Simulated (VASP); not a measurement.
# ScAl3N4 (R-3m) in VASP: single point with PBE

Aim: the single point of ScAl3N4 with PBE.

Program: VASP 6.6.1. These are calculated values, not measurements. Logs are shortened: lines on timing, memory, paths and dates and some standing lists are left out, and cuts for length are marked.

### 1 The cell of the first run

The structure is trigonal, space group R-3m (No. 166). Conventional cell: a = 2.972 Å, b = 2.972 Å, c = 28.975 Å, α = 90.00°, β = 90.00°, γ = 120.00°. Sc (site symmetry -3m) has 6 N at 2.18 Å and 6 Sc at 2.97 Å and 6 Al at 3.02 Å within 3.1 Å. Within 2.7 Å of Al (site symmetry 3m) lie 6 N at 2.06 to 2.08 Å. Al (site symmetry -3m) has 6 N at 2.08 Å within 2.7 Å. N (site symmetry 3m) has 6 Al at 2.08 Å within 2.7 Å. Within 2.7 Å of N (site symmetry 3m) lie 3 Al at 2.06 Å and 3 Sc at 2.18 Å.

The cell was generated, and may not be a known phase.

### 2 Single point, PBE

File INCAR:

```
SYSTEM = ScAl3N4
PREC     = Accurate       ! precision mode
ENCUT    = 600            ! plane-wave cutoff, eV
EDIFF    = 1E-6           ! SCF threshold, eV
ISMEAR   = 0              ! smearing method
SIGMA    = 0.15           ! smearing width, eV
LREAL    = .False.        ! projectors in reciprocal space
LASPH    = .True.         ! aspherical terms in the spheres
NELM     = 120            ! most SCF steps
ALGO     = Normal         ! electronic algorithm
ISIF     = 2              ! what is computed and relaxed
LWAVE    = .False.        ! write WAVECAR
LCHARG   = .False.        ! write CHGCAR
GGA      = PE             ! functional
NBANDS   = 30             ! bands
GGA_COMPAT= .False.
```

File KPOINTS:

```
regular mesh
0
Gamma
  4 4 4
  0 0 0
```

File POSCAR:

```
ScAl3N4
1.0
    1.4859596624      0.8579192126      9.6582239168
   -1.4859596624      0.8579192126      9.6582239168
    0.0000000000     -1.7158384207      9.6582239172
Sc Al N
1 3 4
Direct
    0.0000000000      0.0000000000      0.0000000000
    0.2475316371      0.2475316371      0.2475316371
    0.5000000000      0.5000000000      0.5000000000
    0.7524683629      0.7524683629      0.7524683629
    0.8736567684      0.8736567684      0.8736567684
    0.1263432316      0.1263432316      0.1263432316
    0.3798484517      0.3798484517      0.3798484517
    0.6201515483      0.6201515483      0.6201515483
```

Potentials or basis: VASP PAW PBE potentials, release 64 (Sc_sv, Al, N).

Run with:

```bash
> cat potpaw_PBE.64/Sc_sv/POTCAR potpaw_PBE.64/Al/POTCAR potpaw_PBE.64/N/POTCAR > POTCAR
> mpirun -np 1 vasp_std > vasp.out
```

OUTCAR:

```text
SYSTEM = ScAl3N4
   PREC = Accurate
   ENCUT = 600
   EDIFF = 1E-6
   ISMEAR = 0
   LREAL = .False.
   LASPH = .True.
   NELM = 120
   ISIF = 2
   GGA = PE

 ion  position               nearest neighbor table
   1  0.000  0.000  0.000-   8 2.18   8 2.18   7 2.18   7 2.18   8 2.18   7 2.18   2 3.02   4 3.02
                             2 3.02   4 3.02   2 3.02   4 3.02
   2  0.248  0.248  0.248-   8 2.06   8 2.06   8 2.06   5 2.08   5 2.08   5 2.08   3 2.90   3 2.90
                             3 2.90   1 3.02   1 3.02   1 3.02
   3  0.500  0.500  0.500-   6 2.08   6 2.08   5 2.08   5 2.08   6 2.08   5 2.08   4 2.90   2 2.90
                             4 2.90   2 2.90   4 2.90   2 2.90
   4  0.752  0.752  0.752-   7 2.06   7 2.06   7 2.06   6 2.08   6 2.08   6 2.08   3 2.90   3 2.90
                             3 2.90   1 3.02   1 3.02   1 3.02
   5  0.874  0.874  0.874-   3 2.08   3 2.08   3 2.08   2 2.08   2 2.08   2 2.08
   6  0.126  0.126  0.126-   3 2.08   3 2.08   3 2.08   4 2.08   4 2.08   4 2.08
   7  0.380  0.380  0.380-   4 2.06   4 2.06   4 2.06   1 2.18   1 2.18   1 2.18
   8  0.620  0.620  0.620-   2 2.06   2 2.06   2 2.06   1 2.18   1 2.18   1 2.18

  LATTYP: Found a trigonal (rhomboedric) cell.
 ALAT       =     9.8094541500
 COS(alpha) =     0.9541061647

  Lattice vectors:

 A1 = (   1.4859596624,   0.8579192126,   9.6582239168)
 A2 = (  -1.4859596624,   0.8579192126,   9.6582239168)
 A3 = (   0.0000000000,  -1.7158384207,   9.6582239172)

Analysis of symmetry for initial positions (statically):
=====================================================================
 Subroutine PRICEL returns:
 Original cell was already a primitive cell.

 Routine SETGRP: Setting up the symmetry group for a
 trigonal (rhombohedral) supercell.

 Subroutine GETGRP returns: Found 12 space group operations
 (whereof 12 operations were pure point group operations)
 out of a pool of 12 trial point group operations.

The static configuration has the point symmetry D_3d.

Analysis of symmetry for dynamics (positions and initial velocities):
=====================================================================
 Subroutine PRICEL returns:
 Original cell was already a primitive cell.

 Routine SETGRP: Setting up the symmetry group for a
 trigonal (rhombohedral) supercell.

 Subroutine GETGRP returns: Found 12 space group operations
 (whereof 12 operations were pure point group operations)
 out of a pool of 12 trial point group operations.

The dynamic configuration has the point symmetry D_3d.

 Subroutine INISYM returns: Found 12 space group operations
 (whereof 12 operations are pure point group operations),
 and found     1 'primitive' translations

----------------------------------------------------------------------------------------

                                     Primitive cell

  volume of cell :      73.8758

  direct lattice vectors                    reciprocal lattice vectors
     1.485959662  0.857919213  9.658223917     0.336482889  0.194268486  0.034512902
    -1.485959662  0.857919213  9.658223917    -0.336482889  0.194268486  0.034512902
     0.000000000 -1.715838421  9.658223917     0.000000000 -0.388536973  0.034512902

  length of vectors
     9.809454150  9.809454150  9.809454150     0.390066814  0.390066814  0.390066814

  position of ions in fractional coordinates (direct lattice)
     0.000000000  0.000000000  0.000000000
     0.247531637  0.247531637  0.247531637
     0.500000000  0.500000000  0.500000000
     0.752468363  0.752468363  0.752468363
     0.873656768  0.873656768  0.873656768
     0.126343232  0.126343232  0.126343232
     0.379848452  0.379848452  0.379848452
     0.620151548  0.620151548  0.620151548

  ion indices of the primitive-cell ions
   primitive index   ion index
                 1           1
                 2           2
                 3           3
                 4           4
                 5           5
                 6           6
                 7           7
                 8           8

----------------------------------------------------------------------------------------

 KPOINTS: regular mesh

Automatic generation of k-mesh.
 Grid dimensions read from file:
 generate k-points for:    4    4    4

 Generating k-lattice:

  Cartesian coordinates                     Fractional coordinates (reciprocal lattice)
     0.084120722  0.048567122  0.008628225     0.250000000 -0.000000000 -0.000000000
    -0.084120722  0.048567122  0.008628225    -0.000000000  0.250000000 -0.000000000
     0.000000000 -0.097134243  0.008628225     0.000000000  0.000000000  0.250000000

  Length of vectors
     0.097516704  0.097516704  0.097516704

  Shift w.r.t. Gamma in fractional coordinates (k-lattice)
     0.000000000  0.000000000  0.000000000

 Subroutine IBZKPT returns following result:
 ===========================================

 Found     13 irreducible k-points:

 Following reciprocal coordinates:
            Coordinates               Weight
  0.000000  0.000000  0.000000      1.000000
  0.250000  0.000000  0.000000      6.000000
  0.500000  0.000000  0.000000      3.000000
  0.250000  0.250000 -0.000000      6.000000
  0.500000  0.250000 -0.000000     12.000000
 -0.250000  0.250000  0.000000      6.000000
  0.500000  0.500000 -0.000000      3.000000
  0.250000  0.250000  0.250000      2.000000
  0.500000  0.250000  0.250000      6.000000
 -0.250000  0.250000  0.250000      6.000000
  0.500000  0.500000  0.250000      6.000000
 -0.250000  0.500000  0.250000      6.000000
  0.500000  0.500000  0.500000      1.000000
   k-points           NKPTS =     13   k-points in BZ     NKDIM =     13   number of bands    NBANDS=     30
   number of dos      NEDOS =    301   number of ions     NIONS =      8
   total plane-waves  NPLWV = 512000
   dimension x,y,z NGX =    80 NGY =   80 NGZ =   80
   dimension x,y,z NGXF=   160 NGYF=  160 NGZF=  160
   ions per type =               1   3   4
   NGX,Y,Z   is equivalent  to a cutoff of  13.56, 13.56, 13.56 a.u.
   NGXF,Y,Z  is equivalent  to a cutoff of  27.12, 27.12, 27.12 a.u.
 SYSTEM =  ScAl3N4
   PREC   = accura    normal or accurate (medium, high low for compatibility)
   ISTART =      0    job   : 0-new  1-cont  2-samecut
   ICHARG =      2    charge: 1-file 2-atom 10-const
   ISPIN  =      1    spin polarized calculation?
   LNONCOLLINEAR =      F non collinear calculations
   LSORBIT =      F    spin-orbit coupling
   LASPH  =      T    aspherical Exc in radial PAW
   ENCUT  =  600.0 eV  44.10 Ry    6.64 a.u.  19.59 19.59 19.59*2*pi/ulx,y,z
   NELM   =    120;   NELMIN=  2; NELMDL= -5     # of ELM steps
   EDIFF  = 0.1E-05   stopping-criterion for ELM
   LREAL  =      F    real-space projection
   EDIFFG = 0.1E-04   stopping-criterion for IOM
   NSW    =      0    number of steps for IOM
   IBRION =     -1    ionic relax: 0-MD 1-quasi-New 2-CG
   NFREE  =      0    steps in history (QN), initial steepest desc. (CG)
   ISIF   =      2    stress and relaxation
   ISYM   =      2    0-nonsym 1-usesym 2-fastsym
   POTIM  = 0.5000    time-step for ionic-motion
   TEBEG  =    0.0;   TEEND  =   0.0 temperature during run
   PSTRESS=    0.0 pullay stress
   NELECT =      40.0000    total number of electrons
   NUPDOWN=      -1.0000    fix difference up-down
   EMIN   =  10.00;   EMAX   =-10.00  energy-range for DOS
   EFERMI =   0.00;   METHOD = LEGACY
   ISMEAR =     0;   SIGMA  =   0.15  broadening in eV -4-tet -1-fermi 0-gaus
   EFERMI_NEDOS =   21; number of points for ismear=-14 and -15
   IALGO  =     38    algorithm
   IMIX   =      4    mixing-type and parameters
     AMIX     =   0.40;   BMIX     =  1.00
     AMIX_MAG =   1.60;   BMIX_MAG =  1.00
  volume/ion in A,a.u.               =       9.23        62.32
  Fermi-wavevector in a.u.,A,eV,Ry     =   1.334323  2.521504 24.224042  1.780417
  Thomas-Fermi vector in A             =   2.463113
   LORBIT       =      0    0 simple, 1 ext, 2 COOP (PROOUT), +10 PAW based schemes
   GGA     = PE    functional components
   LHFCALC =     F    Hartree Fock is set to
   AEXX    =    0.0000 exact exchange contribution
   IVDW    =     0    specifies the selected vdW correction
   LEPSILON=     F    determine dielectric tensor
   LRPA    =     F    only Hartree local field effects (RPA)
 non-spin polarized calculation
 Gauss-broadening in eV      SIGMA  =   0.15
  energy-cutoff  :      600.00
  volume of cell :       73.88
 maximum number of plane-waves:      2482
 NGX is ok and might be reduce to    80

 number of electron      40.0000002 magnetization

 Free energy of the ion-electron system (eV)
  ---------------------------------------------------
  ext. energy  EPLUGINS =         0.00000000
  ---------------------------------------------------
  free energy    TOTEN  =       -61.30781593 eV

  energy without entropy =      -61.30781593  energy(sigma->0) =      -61.30781593

 E-fermi :   9.1137     XC(G=0): -12.0871

 val. band max:        8.5583182047   @ k =   0.0000   0.0000   0.0000
 cond. band min:       9.6898348352   @ k =   0.5000   0.5000  -0.0000
 fundamental gap:      1.1315166305
 Fermi energy:         9.1136788284

 k-point     1 :       0.0000    0.0000    0.0000
  band No.  band energies     occupation
      1     -39.7067      2.00000
      2     -18.5576      2.00000
      3     -18.0016      2.00000
      4     -18.0016      2.00000
      5      -8.2195      2.00000
      6      -7.0661      2.00000
[... 22 lines left out ...]
     29      15.1978      0.00000
     30      18.6771      0.00000

 k-point     2 :       0.2500    0.0000    0.0000
  band No.  band energies     occupation
      1     -39.6378      2.00000
      2     -18.4718      2.00000
      3     -18.4247      2.00000
      4     -18.0956      2.00000
      5      -7.2321      2.00000
      6      -6.3342      2.00000
[... 355 lines left out ...]
 k-point    13 :       0.5000    0.5000    0.5000
  band No.  band energies     occupation
      1     -39.7067      2.00000
      2     -18.5576      2.00000
      3     -18.0016      2.00000
      4     -18.0016      2.00000
      5      -8.1259      2.00000
      6      -7.4266      2.00000
[... 22 lines left out ...]
     29      14.9947      0.00000
     30      18.8188      0.00000

------------------------ aborting loop because EDIFF is reached ----------------------------------------

  FORCE on cell =-STRESS in cart. coord.  units (eV):
  Direction    XX          YY          ZZ          XY          YZ          ZX
  --------------------------------------------------------------------------------------
  -------------------------------------------------------------------------------------
  Total       -0.1790055     -0.1790055     -0.0844435     -0.0000000      0.0000000      0.0000000
  in kB       -3.8821735     -3.8821735     -1.8313645     -0.0000000      0.0000000      0.0000000
  external PRESSURE =      -3.1985705 kB  Pullay stress =       0.0000000 kB

 VOLUME and BASIS-vectors are now :
 -----------------------------------------------------------------------------
  energy-cutoff  :      600.00
  volume of cell :       73.88
      direct lattice vectors                 reciprocal lattice vectors
     1.485959662  0.857919213  9.658223917     0.336482889  0.194268486  0.034512902
    -1.485959662  0.857919213  9.658223917    -0.336482889  0.194268486  0.034512902
     0.000000000 -1.715838421  9.658223917     0.000000000 -0.388536973  0.034512902

 POSITION                                       TOTAL-FORCE (eV/Angst)
 -----------------------------------------------------------------------------------
      0.00000      0.00000      0.00000        -0.000000      0.000000     -0.000000
      0.00000      0.00000      7.17215        -0.000000     -0.000000     -0.003316
      0.00000      0.00000     14.48734         0.000000      0.000000      0.000000
      0.00000      0.00000     21.80252        -0.000000      0.000000      0.003316
      0.00000      0.00000     25.31392        -0.000000     -0.000000     -0.000188
      0.00000      0.00000      3.66075        -0.000000      0.000000      0.000188
      0.00000      0.00000     11.00598        -0.000000      0.000000      0.099318
      0.00000      0.00000     17.96869        -0.000000     -0.000000     -0.099318
 -----------------------------------------------------------------------------------
    total drift:                               -0.000000      0.000000      0.000000

  FREE ENERGIE OF THE ION-ELECTRON SYSTEM (eV)
  ---------------------------------------------------
  free  energy   TOTEN  =       -61.3078159319 eV

  energy  without entropy=      -61.3078159289  energy(sigma->0) =      -61.30781593
```

It took 6.3 min on 1 thread of Intel Xeon 8481C, shared host; peak memory 0.89 GiB.

What came out:

```yaml
Free_energy: -61.3078 eV
Pressure: -0.3 GPa
Largest_force: 0.099 eV/Å
Band_gap_on_the_k_mesh: 1.13 eV (least direct gap 2.41 eV)
```

Forces in eV/Å, atoms in the order of the input:
```
Sc   0.000  0.000  0.000
Al   0.000  0.000 -0.003
Al   0.000  0.000  0.000
Al   0.000  0.000  0.003
N    0.000  0.000  0.000
N    0.000  0.000  0.000
N    0.000  0.000  0.099
N    0.000  0.000 -0.099
```

Levels at points of the mesh, in eV from the valence-band top:
```tsv
k point	band 18	band 19	band 20	band 21	band 22	band 23
(0.00, 0.00, 0.00)	-0.24	-0.24	0.00	2.82	3.44	3.44
(0.50, 0.00, 0.00)	-2.16	-1.34	-1.07	1.34	4.41	5.24
(0.50, 0.50, 0.00)	-1.54	-1.52	-1.37	1.13	4.18	5.58
(0.50, 0.50, 0.50)	-0.59	-0.37	-0.37	3.03	3.45	3.45
```

Caveat: the k points lie up to 0.61 Å⁻¹ apart. A k mesh can miss the band edges.
